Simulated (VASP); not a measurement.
Input of a VASP 6.6.1 run:

Contents of INCAR:

```
SYSTEM = BN
ALGO = Normal ; EDIFF = 1E-6
ENCUT = 600 ; GGA = PS
GGA_COMPAT = .False. ; ISIF = 2
ISMEAR = 0 ; LASPH = .True.
LCHARG = .False. ; LREAL = .False.
LWAVE = .False. ; NBANDS = 16
NELM = 120 ; PREC = Accurate
SIGMA = 0.01
```

The input KPOINTS:

```
k-points
0
Gamma
  12 12 6
  0 0 0
```

Contents of POSCAR:

```
BN
1.0
    2.5500000000      0.0000000000      0.0000000000
   -1.2750000000      2.2083647797      0.0000000000
    0.0000000000      0.0000000000      4.2100000000
B N
2 2
Direct
    0.3333333333      0.6666666667     -0.0285026597
    0.6666666667      0.3333333333      0.4714973403
    0.3333333333      0.6666666667      0.4025026597
    0.6666666667      0.3333333333      0.9025026597
```

Potentials or basis: VASP PAW PBE potentials, release 64 (B, N).

The run is started by

```console
$ cat potpaw_PBE.64/B/POTCAR potpaw_PBE.64/N/POTCAR > POTCAR
$ mpirun -np 1 vasp_std > vasp.out
```

What does it give for the pressure?

9.6 GPa.

What does it give for the largest force?

2.656 eV/Å.

Forces in eV/Å, atoms in the order of the input:
```
B    0.000  0.000  2.656
B    0.000  0.000  2.656
N    0.000  0.000 -2.656
N    0.000  0.000 -2.656
```

Caveat: the cell differs from its parent crystal (atoms moved along the polar distortion); the stress differs along the axes, from 2 to 24 GPa; the PAW data sets were made with another functional, which shifts forces and pressure a little.

Run time: the PBEsol single point behind this (4 atoms in its input) took 45 s of wall time on one MPI rank of Intel Xeon (Emerald Rapids). The host was shared with other jobs.
